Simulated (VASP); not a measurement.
Runs of VASP 6.6.1 on Tl. The structure is that of space group Im-3m (No. 229), or close to it. The cells are those of the table. 

```csv
cell,gap on the mesh (eV),pressure (GPa)
"a = 3.318 Å, angles 111.7, 108.4, 108.4°, 1 atom",none,2.6
"a = 3.351 Å, angles 110.0, 109.2, 109.2°, 1 atom",none,(a)
"a = 3.340 Å, angles 110.6, 108.9, 108.9°, 1 atom",none,1.6
"a = 3.329 Å, angles 111.1, 108.7, 108.7°, 1 atom",none,2.1
```

Alike in all rows: task single point; level r2SCAN; potentials or basis VASP PAW PBE potentials, release 64 (Tl_d); no spin polarisation; k mesh 18 × 18 × 18; cutoff (eV) 520; smearing gaussian 0.15 eV.

Problem. Estimate the missing entries.

Solution. (a) 1.2.

Caveats: the PAW data sets were made with another functional, which shifts forces and pressure a little; spin-orbit coupling is left out, which moves the levels of the heavy elements.

A k mesh can miss the band edges, and the runs leave out spin-orbit coupling on Tl.

A gap of «none» marks levels without a gap at the run's occupations.

Cost: 4 timed runs behind this (r2SCAN single point) needed 3.9 to 4.2 min of wall time each, on one MPI rank of Intel Xeon 6975P-C (Granite Rapids). Launch command: `mpirun -np 1 vasp_std > vasp.out`. The hosts were shared, so the times are rough.
